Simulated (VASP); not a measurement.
AlP:

```
P Al
1.0
     0.00000    2.70721    2.70721
     2.70721    0.00000    2.70721
     2.70721    2.70721    0.00000
P Al
1 1
Direct
  0.75000 0.75000 0.75000
  0.00000 0.00000 0.00000
```

This cell differs from its parent crystal: volume scaled by 0.98.

Base run:

- Program: VASP 6.6.1
- Functional: PBE
- Potentials or basis: VASP PAW PBE potentials, release 64 (P, Al)
- Cutoff: 500 eV
- k mesh: 8 × 8 × 8
- Occupations: fermi-dirac, width 0.05 eV
- Spin: no spin polarisation

Its results: band gap on the k mesh 1.53 eV, indirect (least direct gap 3.52 eV); pressure 4.6 GPa.

The run is repeated on the same cell with these changes: functional from PBE to PBEsol. What comes out?

Band gap on the k mesh 1.39 eV, indirect (least direct gap 3.42 eV); pressure 2.9 GPa.

PBEsol binds more tightly than PBE, so the same cell stands under less pressure.

Caveats: the PAW data sets were made with another functional, which shifts forces and pressure a little (some runs).

A k mesh can miss the band edges.

Wall times with 2 atoms in the input: PBEsol single point, 12 s on one MPI rank of Intel Xeon 6975P-C; PBE single point, 17 s on one MPI rank of Intel Xeon 8259CL. The times give a sense of scale, and aren't a controlled comparison. The hosts were shared with other jobs, which can slow a run.
